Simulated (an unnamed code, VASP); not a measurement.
## Two plane-wave programs on ZrH3

The input INCAR:

```
PREC     = Accurate       # precision mode
ENCUT    = 500            # plane-wave cutoff, eV
EDIFF    = 1E-6           # SCF threshold, eV
ISMEAR   = -1             # smearing method
SIGMA    = 0.1            # smearing width, eV
LREAL    = F              # projectors in reciprocal space
LASPH    = T              # aspherical terms in the spheres
NELM     = 120            # most SCF steps
ALGO     = Normal         # electronic algorithm
ISIF     = 2              # what is computed and relaxed
LWAVE    = F              # write WAVECAR
LCHARG   = F              # write CHGCAR
GGA      = PS             # functional
NBANDS   = 16             # bands
GGA_COMPAT= F
```

The input KPOINTS:

```
regular mesh
0
Gamma
  4 4 4
```

Contents of POSCAR:

```
ZrH3
1.0
    3.1260380000      0.0000000000      0.0000000000
    0.0000000000      3.1260380000      0.0000000000
    0.0000000000      0.0000000000      3.1260380000
Zr H
1 3
Direct
    0.0000634425      0.0004801203     -0.0002832208
   -0.0032229905      0.4517289791      0.4986742132
    0.4931006764     -0.0218141534      0.5133836378
    0.5043807759      0.5266343300      0.0135736126
```

Input for the unnamed code:

```yaml
crystal:
  lattice:
    - [3.126038, 0.0, 0.0]
    - [0.0, 3.126038, 0.0]
    - [0.0, 0.0, 3.126038]
  atoms:
    - { symbol: Zr, position: [6.344247152173944e-05, 0.0004801203368964175, -0.0002832208379593405] }
    - { symbol: H, position: [-0.0032229905375558664, 0.4517289791093022, 0.49867421320538463] }
    - { symbol: H, position: [0.4931006763534114, -0.021814153402671562, 0.5133836378083497] }
    - { symbol: H, position: [0.5043807758719524, 0.5266343299992655, 0.013573612607081944] }
basis:
  ecutwfc: 530.0
kpoints:
  mp_grid:
    grid: [4, 4, 4]
hamiltonian:
  xc: pbesol
  pseudopotentials:
    kind: paw
scf:
  max_iter: 60
  convergence:
    dr2_threshold: 1.0e-05
  mixing:
    algorithm: msr1
    beta: 0.1
  occupations:
    method: fermi_dirac
output:
  forces: true
```

Alike in both runs: task single point; functional PBEsol; k mesh 4 × 4 × 4; no spin polarisation.

```csv
,VASP,unnamed code
version,VASP 6.6.1,unnamed code
potentials or method,"VASP PAW PBE potentials, release 64 (Zr_sv, H), cutoff 500 eV","plane waves, PAW"
occupations,"fermi-dirac, width 0.1 eV",fermi-dirac
valence electrons in the cell,15,15
```

The unnamed code gave:

- rms of the force components (eV/Å): 0.142

Problem. Estimate VASP's values.

Solution. rms of the force components (eV/Å): 0.143.

VASP's potentials were made for PBE, not for PBEsol. Atom by atom the forces differ by 0.001 eV/Å (rms over components). The unnamed code's warnings: force scf threshold loose.

The k mesh is coarse, so the values compare programs but aren't converged.
